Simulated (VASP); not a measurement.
A run of VASP 6.6.1:

Contents of INCAR:

```
  PREC = Accurate
  ENCUT = 500
  EDIFF = 1E-6
  ISMEAR = 0
  SIGMA = 0.15
  LREAL = F
  LASPH = T
  NELM = 120
  ALGO = Normal
  ISIF = 2
  LWAVE = F
  LCHARG = T
  GGA = PE
  LELF = T
  LVHAR = T
  NBANDS = 30
  GGA_COMPAT = F
```

The input KPOINTS:

```
regular mesh
0
Gamma
  3 2 3
```

Contents of POSCAR:

```
Ge2Sb2Se
1.0
    4.2970749157      0.0000000000     -0.5708454152
    0.0000000000      8.7913699696      0.0000000000
   -2.0078904644      0.0000000000      5.1971839677
Ge Sb Se
2 2 1
Direct
    0.0000000000      0.6996041660      0.0000000000
    0.0000000000      0.3003958340      0.0000000000
    0.0000000000      0.0000000000      0.0000000000
    0.5000000000      0.5000000000      0.0000000000
    0.5000000000      0.5000000000      0.5000000000
```

Potentials or basis: VASP PAW PBE potentials, release 64 (Ge_d, Sb, Se).

Command:

```sh
$ cat potpaw_PBE.64/Ge_d/POTCAR potpaw_PBE.64/Sb/POTCAR potpaw_PBE.64/Se/POTCAR > POTCAR
$ mpirun -np 1 vasp_std > vasp.out
```

Hardware: 1 thread of Intel Xeon 8481C, on a shared host.

Q: How long does it take, and how much memory?

A: It took 56 s on 1 thread of Intel Xeon 8481C, on a shared host, peak memory 0.3 GiB. Counts: scf iterations 15, k points 10.
